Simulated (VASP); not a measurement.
**Cs2VO2: single point with r2SCAN**

The system is Cs2VO2.

```
Cs O V
1.0
     0.00000    4.13700    0.00000
     4.13700    0.00000    0.00000
     2.06850    2.06850   -7.71669
Cs O V
2 2 1
Direct
  0.33953 0.33953 0.32095
  0.66047 0.66047 0.67905
  0.11323 0.11323 0.77353
  0.88677 0.88677 0.22647
  0.00000 0.00000 0.00000
```

```json
{
  "Program": "VASP 6.6.1",
  "Task": "single point",
  "Functional": "r2SCAN",
  "Potentials or basis": "VASP PAW PBE potentials, release 64 (Cs_sv, O_h, V_sv)",
  "Cutoff": "910 eV",
  "k mesh": "7 × 7 × 7",
  "Occupations": "fermi-dirac, width 0.1153 eV",
  "Spin": "no spin polarisation"
}
```

| Item | Value |
| --- | --- |
| Pressure | 0.2 GPa |
| Largest force | 0.128 eV/Å |
| Band gap on the k mesh | zero (an odd number of electrons rules out a gap without spin polarisation) |

Forces in eV/Å, atoms in the order of the input:
```
Cs   0.000  0.000 -0.015
Cs   0.000  0.000  0.015
O    0.000  0.000  0.128
O    0.000  0.000 -0.128
V    0.000  0.000  0.000
```

Stress tensor (GPa, compression positive):
```
0.08 0.00 0.00
0.00 0.08 0.00
0.00 0.00 0.57
```

Levels at points of the mesh, in eV from the Fermi level:
```tsv
k point	band 20	band 21	band 22	band 23	band 24	band 25
(0.00, 0.00, 0.00)	-3.09	-1.65	-0.78	0.70	2.07	2.07
```

Wall time 22 min on 1 thread of Intel(R) Xeon(R) 6975P-C (Granite Rapids), with other jobs on the host, peak memory 0.66 GiB.

Caveat: the cutoff is under 1.25 times the usual one of these potentials, so pressure, stress and relaxed cells hold a basis-set (Pulay) error; the PAW data sets were made with another functional, which shifts forces and pressure a little; spin-orbit coupling is left out, which moves the levels of the heavy elements; an odd number of electrons without spin polarisation forces a metal; a magnetic or distorted state may lie lower; the run has no spin polarisation. With open d or f shells a metallic result of r2SCAN can be an artefact of self-interaction; +U or a hybrid may open a gap.
